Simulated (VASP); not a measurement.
Here is a VASP 6.6.1 calculation.

The input INCAR:

```
  PREC = Accurate
  ENCUT = 600
  EDIFF = 1E-8
  ISMEAR = -1
  SIGMA = 0.05
  LREAL = False
  LASPH = True
  NELM = 60
  ALGO = Normal
  ISIF = 3
  LWAVE = False
  LCHARG = False
  GGA = PE
  IBRION = 6
  NFREE = 2
  POTIM = 0.015
  NSW = 1
```

File KPOINTS:

```
Automatic mesh
0
Gamma
  7 7 7
```

POSCAR

```
SrO
1.0
    0.0000000000      2.5663000000      2.5663000000
    2.5663000000      0.0000000000      2.5663000000
    2.5663000000      2.5663000000      0.0000000000
Sr O
1 1
Direct
    0.5000000000      0.5000000000      0.5000000000
    0.0000000000      0.0000000000      0.0000000000
```

Potentials or basis: VASP PAW PBE potentials, release 64 (Sr_sv, O).

Launch:

```sh
$ cat potpaw_PBE.64/Sr_sv/POTCAR potpaw_PBE.64/O/POTCAR > POTCAR
$ mpirun -np 1 vasp_std > vasp.out
```

(1) Predict the elastic constants C11, C12, C44.

(2) What does it give for the Voigt bulk modulus?

(3) What does it give for the highest phonon frequency at Γ, LO-TO splitting left out?

Answers

(1) 199, 52, 54 GPa.

(2) 101 GPa.

(3) 217 cm⁻¹.

Note on the elastic constants: the cell is under a pressure of 3.8 GPa, the mean of the first three numbers on the first "in kB" line of OUTCAR. By the convention of its IBRION = 6 tables, VASP leaves the pressure out of the nine constants of the upper-left block (C11, C12, …, C33). The slopes of stress against strain, which give the moduli and decide stability, include it. So 3.8 GPa was added to those nine, and the others, such as C44, are unchanged. That makes C11 199 GPa in place of 196, and the Voigt bulk modulus 101 GPa in place of 98.

Caveat: the cell is under stress, which shifts elastic constants.

The PBE elastic-constant run behind this (2 atoms in its input) needed 7.9 min on one MPI rank of Intel Xeon Platinum 8488C (Sapphire Rapids). The host was shared, so the time is rough.
